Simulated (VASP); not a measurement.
A run of VASP 6.6.1:

File INCAR:

```
SYSTEM = Ge3As2
PREC     = Accurate       ! precision mode
ENCUT    = 500            ! plane-wave cutoff, eV
EDIFF    = 1E-6           ! SCF threshold, eV
ISMEAR   = 1              ! smearing method
SIGMA    = 0.025          ! smearing width, eV
LREAL    = .False.        ! projectors in reciprocal space
LASPH    = .True.         ! aspherical terms in the spheres
NELM     = 120            ! most SCF steps
ALGO     = Normal         ! electronic algorithm
ISIF     = 2              ! what is computed and relaxed
LWAVE    = .False.        ! write WAVECAR
LCHARG   = .False.        ! write CHGCAR
GGA      = PE             ! functional
NBANDS   = 34             ! bands
GGA_COMPAT= .False.
```

KPOINTS

```
regular mesh
0
Gamma
  6 6 6
  0 0 0
```

File POSCAR:

```
Ge3As2
1.0
    3.6384680000      0.0000000000      0.0000000000
   -1.8192340000      3.1510080000      0.0000000000
   -1.8192340000      1.0503360000      8.5496900000
As Ge
2 3
Direct
    0.6000000000      0.4000000000      0.8000000000
    0.4000000000      0.6000000000      0.2000000000
    0.7890000000      0.2110000000      0.3670000000
    0.2110000000      0.7890000000      0.6330000000
    0.0000000000      0.0000000000      0.0000000000
```

Potentials or basis: VASP PAW PBE potentials, release 64 (As, Ge_d).

Launch:

```sh
$ cat potpaw_PBE.64/As/POTCAR potpaw_PBE.64/Ge_d/POTCAR > POTCAR
$ mpirun -np 1 vasp_std > vasp.out
```

Hardware: 1 thread of Intel(R) Xeon(R) Processor (Emerald Rapids), on a shared host.

How long does it take, and how much memory?

Run time: 2.9 min on 1 thread of Intel(R) Xeon(R) Processor (Emerald Rapids), with other jobs on the host, peak memory 0.25 GiB. Counts: scf iterations 14, k points 32.
